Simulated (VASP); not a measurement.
Input of a VASP 6.6.1 run:

INCAR

```
ALGO = Normal
EDIFF = 1E-7
EDIFFG = -0.02
ENCUT = 500
GGA_COMPAT = False
IBRION = 2
ISIF = 8
ISMEAR = -1
LASPH = True
LCHARG = False
LREAL = False
LWAVE = False
NELM = 120
NELMIN = 4
NSW = 60
PREC = Accurate
SIGMA = 0.05
```

Contents of KPOINTS:

```
k-points
0
Gamma
  4 4 4
```

The input POSCAR:

```
Rb3Ba
1.0
    0.0000000000      5.5144300000      5.5144300000
    5.5144300000      0.0000000000      5.5144300000
    5.5144300000      5.5144300000      0.0000000000
Rb Ba
3 1
Direct
    0.2500000000      0.2500000000      0.2500000000
    0.7500000000      0.7500000000      0.7500000000
    0.5000000000      0.5000000000      0.5000000000
    0.0000000000      0.0000000000      0.0000000000
```

Potentials or basis: VASP PAW LDA potentials, release 64 (Rb_sv, Ba_sv).

Launch:

```bash
$ cat potpaw_LDA.64/Rb_sv/POTCAR potpaw_LDA.64/Ba_sv/POTCAR > POTCAR
$ mpirun -np 1 vasp_std > vasp.out
```

Question: What does it give for the space group after relaxing (to 0.1 Å)?

Answer: Fm-3m (No. 225).

Question: What does it give for the relaxed volume?

Answer: 71.37 Å³/atom.

Question: Estimate the relaxed cell.

Answer: a = 7.391 Å, b = 7.391 Å, c = 7.391 Å, α = 60.00°, β = 60.00°, γ = 60.00°.

Final structure:
```
CELL_PARAMETERS angstrom
0.00000 5.22617 5.22617
5.22617 0.00000 5.22617
5.22617 5.22617 0.00000
ATOMIC_POSITIONS crystal
Rb 0.25000 0.25000 0.25000
Rb 0.75000 0.75000 0.75000
Rb 0.50000 0.50000 0.50000
Ba 0.00000 0.00000 0.00000
```

Cost: the LDA cell relaxation behind this (4 atoms in its input) took 3.3 min of wall time on one MPI rank of Intel Xeon 8481C. The host was shared with other jobs.
